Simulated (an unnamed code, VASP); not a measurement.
# MgSe: VASP beside the unnamed code

```xyz
6
Lattice="5.2946 0.0000 0.0000 0.0000 5.2946 0.0000 0.0000 0.0000 5.2946" Properties=species:S:1:pos:R:3 pbc="T T T"
Mg    2.6473    2.6473    0.0000
Mg    2.6473    0.0000    2.6473
Mg    0.0000    2.6473    2.6473
Se    0.0000    0.0000    2.6473
Se    0.0000    2.6473    0.0000
Se    2.6473    0.0000    0.0000
```

Change from the starting cell: species swapped into the TcN type (Pm-3m, No. 221).

Alike in both runs: functional PBE; k mesh 3 × 3 × 3; occupations gaussian, width 0.15 eV; no spin polarisation.

The unnamed code relaxed the structure, and its values are those at the end. VASP's run is a single point on that final structure, the one shown.

|  | VASP | unnamed code |
| --- | --- | --- |
| version | VASP 6.6.1 | unnamed code |
| potentials or method | VASP PAW PBE potentials, release 64 (Mg, Se), cutoff 600 eV | scalar-relativistic, plane waves, PAW |
| valence electrons in the cell | 24 | 78 |

VASP gave:

```
gap on the k mesh at the Fermi level (eV) : none
pressure (GPa)                            : 0.0
```

Problem. Which values does the unnamed code return?

Solution. gap on the k mesh at the Fermi level (eV): none; pressure (GPa): 0.1.

A gap of «none» marks a metal or a gap that the smearing closes. The functional is the same, so the differences come from potentials, cutoffs and numerics. VASP's potentials hold 24 valence electrons a cell and the unnamed code's 78, so a difference there can come from the potentials and not from the codes.

The k mesh is coarse, so the values compare programs but aren't converged.

Run times:

- unnamed code: 3.8 s of wall time on 1 thread of an AMD EPYC 9R45 (Zen 5), started by `dft run input.yaml --threads 1 --pin off --max-ram 2560MiB --backend cpu --events-out ev --progress --plain --runs-dir out`.

Each time is that of a single run on a host shared with other jobs, which can slow it. The unnamed code's time covers its whole relaxation, of 5 steps. The unnamed code was a development build. These times show the scale of the cost.
